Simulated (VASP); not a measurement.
Input of a VASP 6.6.1 run:

File INCAR:

```
SYSTEM = Mo
  PREC = Accurate
  ENCUT = 600
  EDIFF = 1E-6
  ISMEAR = -1
  SIGMA = 0.05
  LREAL = .FALSE.
  LASPH = .TRUE.
  NELM = 60
  ALGO = Normal
  ISIF = 3
  LWAVE = .FALSE.
  LCHARG = .FALSE.
  GGA = PE
  IBRION = 2
  NSW = 60
  EDIFFG = -0.005
```

File KPOINTS:

```
regular mesh
0
G
  18 18 18
  0 0 0
```

The input POSCAR:

```
Mo
1.0
   -2.4558840311      2.4558840311      1.3507362171
    2.4558840311     -2.4558840311      1.3507362171
    2.4558840311      2.4558840311     -1.3507362171
Mo
2
Direct
   -0.3750000000     -0.1250000000     -0.2500000000
    0.3750000000      0.1250000000      0.2500000000
```

Potentials or basis: VASP PAW PBE potentials, release 64 (Mo_sv).

The run is started by

```bash
$ cat potpaw_PBE.64/Mo_sv/POTCAR > POTCAR
$ mpirun -np 1 vasp_std > vasp.out
```

What does it give for the space group after relaxing (to 0.1 Å)?

I4_1/amd (No. 141).

Predict the relaxed volume.

16.92 Å³/atom.

Predict the band gap on the k mesh.

zero (bands 14 and 15 overlap by 2.73 eV).

Final structure:
```
Mo
1.0
    -2.53305    2.53305    1.31860
     2.53305   -2.53305    1.31860
     2.53305    2.53305   -1.31860
Mo
2
Direct
  0.62500 0.87500 0.75000
  0.37500 0.12500 0.25000
```

The PBE cell relaxation behind this (2 atoms in its input) took 15 min of wall time on one MPI rank of AMD EPYC 9R45 (Zen 5). The host was shared, so the time is rough.
